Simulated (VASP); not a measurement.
# Ta in VASP: a series of runs

Runs on Ta. Level: PBEsol. Tasks: single point.

All numbers are computed with VASP 6.6.1; they aren't measurements. Logs are shortened: lines on timing, memory, paths and dates and some standing lists are left out, and cuts for length are marked.

**1. The cell of the first run**

The cell holds a slab with vacuum, 14 atoms: a = 3.280 Å, b = 7.335 Å, c = 24.536 Å, α = 90.00°, β = 90.00°, γ = 90.00°.

**2. Single point, PBEsol**

File INCAR:

```
PREC = Accurate
ENCUT = 520
EDIFF = 1E-6
ISMEAR = 0
SIGMA = 0.1
LREAL = False
LASPH = True
NELM = 80
ALGO = Normal
ISIF = 2
LWAVE = False
LCHARG = False
LDIPOL = True
IDIPOL = 3
DIPOL = 0.5 0.5 0.500
GGA = PS
NBANDS = 90
KPAR = 4
```

File KPOINTS:

```
Automatic mesh
0
Gamma
  11 5 1
```

File POSCAR:

```
Ta
1.0
    3.2804826227      0.0000000000      0.0000000000
    0.0000000000      7.3353821434      0.0000000000
    0.0000000000      0.0000000000     24.5359967864
Ta
14
Direct
    0.5000000000      0.6989284571      0.3168133389
    0.0000000000      0.4078029272      0.3368559494
    0.5000000000      0.1106427468      0.3655820282
    0.0000000000      0.8034745429      0.3963881380
    0.5000000000      0.5007844399      0.4247857776
    0.0000000000      0.2025965825      0.4546854494
    0.5000000000      0.9030006966      0.4845853779
    0.0000000000      0.5969996938      0.5154147862
    0.5000000000      0.2974031306      0.5453144245
    0.0000000000     -0.0007840836      0.5752139574
    0.5000000000      0.6965235257      0.6036115533
    0.0000000000      0.3893570672      0.6344177117
    0.5000000000      0.0921982159      0.6631444325
    0.0000000000      0.8010720574      0.6831870750
```

Potentials or basis: VASP PAW PBE potentials, release 64 (Ta_pv).

On the command line:

```
$ cat potpaw_PBE.64/Ta_pv/POTCAR > POTCAR
$ mpirun -np 4 vasp_std > vasp.out
```

OUTCAR:

```text
PREC = Accurate
   ENCUT = 520
   EDIFF = 1E-6
   ISMEAR = 0
   LREAL = False
   LASPH = True
   NELM = 80
   ISIF = 2
   GGA = PS

 ion  position               nearest neighbor table
   1  0.500  0.699  0.317-   4 2.66   4 2.66   2 2.74   2 2.74   5 3.02   3 3.25
   2  0.000  0.408  0.337-   1 2.74   1 2.74   5 2.79   5 2.79   3 2.82   3 2.82   4 3.25   6 3.26

   3  0.500  0.111  0.366-   6 2.82   6 2.82   2 2.82   2 2.82   4 2.89   4 2.89   5 3.21   1 3.25
                             7 3.29
   4  0.000  0.803  0.396-   1 2.66   1 2.66   7 2.81   7 2.81   5 2.85   5 2.85   3 2.89   3 2.89
                             2 3.25   6 3.26   8 3.29
   5  0.500  0.501  0.425-   2 2.79   2 2.79   6 2.83   6 2.83   4 2.85   4 2.85   8 2.85   8 2.85
                             1 3.02   3 3.21   7 3.30   9 3.31
   6  0.000  0.203  0.455-   3 2.82   3 2.82   5 2.83   5 2.83   7 2.84   7 2.84   9 2.85   9 2.85
                             8 3.25   4 3.26   2 3.26  10 3.31
   7  0.500  0.903  0.485-   4 2.81   4 2.81   6 2.84   6 2.84  10 2.85  10 2.85   8 2.88   8 2.88
                             9 3.25  11 3.29   3 3.29   5 3.30
   8  0.000  0.597  0.515-  11 2.81  11 2.81   9 2.84   9 2.84   5 2.85   5 2.85   7 2.88   7 2.88
                             6 3.25   4 3.29  12 3.29  10 3.30
   9  0.500  0.297  0.545-  12 2.82  12 2.82  10 2.83  10 2.83   8 2.84   8 2.84   6 2.85   6 2.85
                             7 3.25  11 3.26  13 3.26   5 3.31
  10  0.000  0.999  0.575-  13 2.79  13 2.79   9 2.83   9 2.83  11 2.85  11 2.85   7 2.85   7 2.85
                            14 3.02  12 3.21   8 3.30   6 3.31
  11  0.500  0.697  0.604-  14 2.66  14 2.66   8 2.81   8 2.81  10 2.85  10 2.85  12 2.89  12 2.89
                            13 3.25   9 3.26   7 3.29
  12  0.000  0.389  0.634-   9 2.82   9 2.82  13 2.82  13 2.82  11 2.89  11 2.89  10 3.21  14 3.25
                             8 3.29
  13  0.500  0.092  0.663-  14 2.74  14 2.74  10 2.79  10 2.79  12 2.82  12 2.82  11 3.25   9 3.26

  14  0.000  0.801  0.683-  11 2.66  11 2.66  13 2.74  13 2.74  10 3.02  12 3.25

  LATTYP: Found a simple orthorhombic cell.
 ALAT       =     3.2804826227
 B/A-ratio  =     2.2360679775
 C/A-ratio  =     7.4793863002

  Lattice vectors:

 A1 = (   3.2804826227,   0.0000000000,   0.0000000000)
 A2 = (   0.0000000000,   7.3353821434,   0.0000000000)
 A3 = (   0.0000000000,   0.0000000000,  24.5359967864)

Analysis of symmetry for initial positions (statically):
=====================================================================
 Subroutine PRICEL returns:
 Original cell was already a primitive cell.

 Routine SETGRP: Setting up the symmetry group for a
 simple orthorhombic supercell.

 Subroutine GETGRP returns: Found  4 space group operations
 (whereof  2 operations were pure point group operations)
 out of a pool of  8 trial point group operations.

The static configuration has the point symmetry C_1h.
 The point group associated with its full space group is C_2h.

Analysis of symmetry for dynamics (positions and initial velocities):
=====================================================================
 Subroutine PRICEL returns:
 Original cell was already a primitive cell.

 Routine SETGRP: Setting up the symmetry group for a
 simple orthorhombic supercell.

 Subroutine GETGRP returns: Found  4 space group operations
 (whereof  2 operations were pure point group operations)
 out of a pool of  8 trial point group operations.

The dynamic configuration has the point symmetry C_1h.
 The point group associated with its full space group is C_2h.

 Subroutine INISYM returns: Found  4 space group operations
 (whereof  2 operations are pure point group operations),
 and found     1 'primitive' translations

----------------------------------------------------------------------------------------

                                     Primitive cell

  volume of cell :     590.4243

  direct lattice vectors                    reciprocal lattice vectors
     3.280482623  0.000000000  0.000000000     0.304833195  0.000000000  0.000000000
     0.000000000  7.335382143  0.000000000     0.000000000  0.136325549  0.000000000
     0.000000000  0.000000000 24.535996786     0.000000000  0.000000000  0.040756445

  length of vectors
     3.280482623  7.335382143 24.535996786     0.304833195  0.136325549  0.040756445

[... 56 lines left out ...]

 Found     18 irreducible k-points:

 Following reciprocal coordinates:
            Coordinates               Weight
  0.000000  0.000000  0.000000      1.000000
  0.090909  0.000000  0.000000      2.000000
  0.181818  0.000000  0.000000      2.000000
  0.272727  0.000000  0.000000      2.000000
  0.363636  0.000000  0.000000      2.000000
  0.454545  0.000000  0.000000      2.000000
[... 10 lines left out ...]
  0.363636  0.400000  0.000000      4.000000
  0.454545  0.400000  0.000000      4.000000
   k-points           NKPTS =     18   k-points in BZ     NKDIM =     18   number of bands    NBANDS=     90
   number of dos      NEDOS =    301   number of ions     NIONS =     14
   total plane-waves  NPLWV = 258048
   dimension x,y,z NGX =    24 NGY =   56 NGZ =  192
   dimension x,y,z NGXF=    48 NGYF=  112 NGZF=  384
   ions per type =              14
   NGX,Y,Z   is equivalent  to a cutoff of  12.16, 12.69, 13.01 a.u.
   NGXF,Y,Z  is equivalent  to a cutoff of  24.33, 25.38, 26.02 a.u.
 SYSTEM =  unknown system
   PREC   = accura    normal or accurate (medium, high low for compatibility)
   ISTART =      0    job   : 0-new  1-cont  2-samecut
   ICHARG =      2    charge: 1-file 2-atom 10-const
   ISPIN  =      1    spin polarized calculation?
   LNONCOLLINEAR =      F non collinear calculations
   LSORBIT =      F    spin-orbit coupling
   LASPH  =      T    aspherical Exc in radial PAW
   ENCUT  =  520.0 eV  38.22 Ry    6.18 a.u.   6.10 13.64 45.62*2*pi/ulx,y,z
   NELM   =     80;   NELMIN=  2; NELMDL= -5     # of ELM steps
   EDIFF  = 0.1E-05   stopping-criterion for ELM
   LREAL  =      F    real-space projection
   EDIFFG = 0.1E-04   stopping-criterion for IOM
   NSW    =      0    number of steps for IOM
   IBRION =     -1    ionic relax: 0-MD 1-quasi-New 2-CG
   NFREE  =      0    steps in history (QN), initial steepest desc. (CG)
   ISIF   =      2    stress and relaxation
   ISYM   =      2    0-nonsym 1-usesym 2-fastsym
   POTIM  = 0.5000    time-step for ionic-motion
   TEBEG  =    0.0;   TEEND  =   0.0 temperature during run
   PSTRESS=    0.0 pullay stress
   NELECT =     154.0000    total number of electrons
   NUPDOWN=      -1.0000    fix difference up-down
   EMIN   =  10.00;   EMAX   =-10.00  energy-range for DOS
   EFERMI =   0.00;   METHOD = LEGACY
   ISMEAR =     0;   SIGMA  =   0.10  broadening in eV -4-tet -1-fermi 0-gaus
   EFERMI_NEDOS =   21; number of points for ismear=-14 and -15
   IALGO  =     38    algorithm
   IMIX   =      4    mixing-type and parameters
     AMIX     =   0.40;   BMIX     =  1.00
     AMIX_MAG =   1.60;   BMIX_MAG =  1.00
  volume/ion in A,a.u.               =      42.17       284.60
  Fermi-wavevector in a.u.,A,eV,Ry     =   1.045989  1.976632 14.886031  1.094092
  Thomas-Fermi vector in A             =   2.180808
   LORBIT       =      0    0 simple, 1 ext, 2 COOP (PROOUT), +10 PAW based schemes
   GGA     = PS    functional components
   LHFCALC =     F    Hartree Fock is set to
   AEXX    =    0.0000 exact exchange contribution
   IVDW    =     0    specifies the selected vdW correction
   LEPSILON=     F    determine dielectric tensor
   LRPA    =     F    only Hartree local field effects (RPA)
 non-spin polarized calculation
 Gauss-broadening in eV      SIGMA  =   0.10
  energy-cutoff  :      520.00
  volume of cell :      590.42
 maximum number of plane-waves:     15992
   NGX = 13   NGY = 27   NGZ = 91

 dipolmoment           0.000000      0.000000     -0.000000 electrons x Angstroem

 number of electron     154.0000019 magnetization

 dipolmoment           0.000000      0.000000      0.000542 electrons x Angstroem

 Free energy of the ion-electron system (eV)
  ---------------------------------------------------
  ext. energy  EPLUGINS =         0.00000000
  ---------------------------------------------------
  free energy    TOTEN  =      -167.33355057 eV

  energy without entropy =     -167.24907229  energy(sigma->0) =     -167.29131143

 E-fermi :   0.0385     XC(G=0):  -6.2619

 val. band max:        0.0316981623   @ k =   0.0000   0.4000   0.0000
 cond. band min:       0.0422928109   @ k =   0.0909   0.4000   0.0000
 fundamental gap:      0.0105946487
 Fermi energy:         0.0385355334

 k-point     1 :       0.0000    0.0000    0.0000
  band No.  band energies     occupation
      1     -34.4931      2.00000
      2     -34.4781      2.00000
      3     -34.3527      2.00000
      4     -34.3416      2.00000
      5     -34.2721      2.00000
      6     -34.1958      2.00000
[... 1645 lines left out ...]
     88       1.8330      0.00000
     89       2.6263      0.00000
 [bands above 89 left out]

------------------------ aborting loop because EDIFF is reached ----------------------------------------

 vacuum level on the upper side and lower side of the slab       (xc-potential included)        -0.138        -0.142

  FORCE on cell =-STRESS in cart. coord.  units (eV):
  Direction    XX          YY          ZZ          XY          YZ          ZX
  --------------------------------------------------------------------------------------
  -------------------------------------------------------------------------------------
  Total       -6.8487977     -6.7369429      0.1788913      0.0000000     -0.0501088      0.0000000
  in kB      -18.5849214    -18.2813918      0.4854402      0.0000000     -0.1359753      0.0000000
  external PRESSURE =     -12.1269577 kB  Pullay stress =       0.0000000 kB

 VOLUME and BASIS-vectors are now :
 -----------------------------------------------------------------------------
  energy-cutoff  :      520.00
  volume of cell :      590.42
      direct lattice vectors                 reciprocal lattice vectors
     3.280482623  0.000000000  0.000000000     0.304833195  0.000000000  0.000000000
     0.000000000  7.335382143  0.000000000     0.000000000  0.136325549  0.000000000
     0.000000000  0.000000000 24.535996786     0.000000000  0.000000000  0.040756445

 POSITION                                       TOTAL-FORCE (eV/Angst)
 -----------------------------------------------------------------------------------
      1.64024      5.12691      7.77333         0.000000      0.006443     -0.007736
      0.00000      2.99139      8.26510         0.000000      0.001036     -0.007759
      1.64024      0.81161      8.96992         0.000000     -0.000631     -0.010669
      0.00000      5.89379      9.72578         0.000000      0.000447     -0.005619
      1.64024      3.67345     10.42254         0.000000      0.000431     -0.008598
      0.00000      1.48612     11.15616         0.000000     -0.006430     -0.001527
      1.64024      6.62386     11.88979         0.000000     -0.001385      0.000251
      0.00000      4.37922     12.64622         0.000000      0.001385     -0.000251
      1.64024      2.18157     13.37983         0.000000      0.006430      0.001527
      0.00000      7.32963     14.11345         0.000000     -0.000431      0.008598
      1.64024      5.10927     14.81021         0.000000     -0.000447      0.005619
      0.00000      2.85608     15.56607         0.000000      0.000631      0.010669
      1.64024      0.67631     16.27091         0.000000     -0.001036      0.007759
      0.00000      5.87617     16.76268         0.000000     -0.006443      0.007736
 -----------------------------------------------------------------------------------
    total drift:                                0.000000      0.006075      0.078344

  FREE ENERGIE OF THE ION-ELECTRON SYSTEM (eV)
  ---------------------------------------------------
  free  energy   TOTEN  =      -167.3335505740 eV

  energy  without entropy=     -167.2490722927  energy(sigma->0) =     -167.29131143

 vacuum level on the upper side and lower side of the slab         4.112         4.108
```

Run time: 14 min. Hardware: 4 MPI ranks of Intel Xeon Platinum 8175M at 2.50GHz (Skylake/Cascade Lake), shared host; peak memory 0.94 GiB.

What came out:

| Property | Result |
| --- | --- |
| Free energy | -167.3336 eV |
| Largest force | 0.011 eV/Å |
| Band gap on the k mesh | zero (bands 77 and 78 overlap by 0.77 eV) |

Forces on the atoms (eV/Å):
```
Ta   0.000  0.006 -0.008
Ta   0.000  0.001 -0.008
Ta   0.000 -0.001 -0.011
Ta   0.000  0.000 -0.006
Ta   0.000  0.000 -0.009
Ta   0.000 -0.006 -0.002
Ta   0.000 -0.001  0.000
Ta   0.000  0.001  0.000
Ta   0.000  0.006  0.002
Ta   0.000  0.000  0.009
Ta   0.000  0.000  0.006
Ta   0.000  0.001  0.011
Ta   0.000 -0.001  0.008
Ta   0.000 -0.006  0.008
```

Caveat: the PAW data sets were made with another functional, which shifts forces and pressure a little; spin-orbit coupling is left out, which moves the levels of the heavy elements.

**3. Single point, PBEsol**

File INCAR:

```
  PREC = Accurate
  ENCUT = 520
  EDIFF = 1E-7
  ISMEAR = 0
  SIGMA = 0.1
  LREAL = F
  LASPH = T
  NELM = 100
  ALGO = Normal
  ISIF = 2
  LWAVE = F
  LCHARG = F
  LDIPOL = T
  IDIPOL = 3
  DIPOL = 0.5 0.5 0.500
  GGA = PS
  NBANDS = 90
  KPAR = 4
```

File KPOINTS:

```
regular mesh
0
Gamma
  11 5 1
```

File POSCAR:

```
Ta
1.0
    3.2804826227      0.0000000000      0.0000000000
    0.0000000000      7.3353821434      0.0000000000
    0.0000000000      0.0000000000     24.5359967864
Ta
14
Direct
    0.5000000000      0.7000000000      0.3056733364
    0.0000000000      0.4000000000      0.3355697462
    0.5000000000      0.1000000000      0.3654661560
    0.0000000000      0.8000000000      0.3953625658
    0.5000000000      0.5000000000      0.4252589755
    0.0000000000      0.2000000000      0.4551553853
    0.5000000000      0.9000000000      0.4850517951
    0.0000000000      0.6000000000      0.5149482049
    0.5000000000      0.3000000000      0.5448446147
    0.0000000000      0.0000000000      0.5747410245
    0.5000000000      0.7000000000      0.6046374342
    0.0000000000      0.4000000000      0.6345338440
    0.5000000000      0.1000000000      0.6644302538
    0.0000000000      0.8000000000      0.6943266636
```

Potentials or basis: VASP PAW PBE potentials, release 64 (Ta_pv).

On the command line:

```
$ cat potpaw_PBE.64/Ta_pv/POTCAR > POTCAR
$ mpirun -np 4 vasp_std > vasp.out
```

Wall time 18 min (4 MPI ranks of AMD EPYC 7R13 (Zen 3), shared host); peak memory 0.94 GiB.

Results (log left out):

```
Free energy            : -166.6910 eV
Largest force          : 2.070 eV/Å
Band gap on the k mesh : zero (bands 77 and 78 overlap by 0.85 eV)
```

Forces in eV/Å, atoms in the order of the input:
```
Ta   0.000 -0.514  2.005
Ta   0.000  0.783 -0.086
Ta   0.000  0.060 -0.062
Ta   0.000 -0.283 -1.034
Ta   0.000 -0.082 -0.597
Ta   0.000  0.118 -0.186
Ta   0.000  0.224 -0.151
Ta   0.000 -0.224  0.151
Ta   0.000 -0.118  0.186
Ta   0.000  0.082  0.597
Ta   0.000  0.283  1.034
Ta   0.000 -0.060  0.062
Ta   0.000 -0.783  0.086
Ta   0.000  0.514 -2.005
```

Levels at points of the mesh, in eV from the Fermi level:
| k point | band 75 | band 76 | band 77 | band 78 | band 79 | band 80 |
| --- | --- | --- | --- | --- | --- | --- |
| (0.00, 0.00, 0.00) | 0.08 | 0.15 | 0.35 | 0.37 | 0.44 | 0.45 |

Caveat: the PAW data sets were made with another functional, which shifts forces and pressure a little; spin-orbit coupling is left out, which moves the levels of the heavy elements.
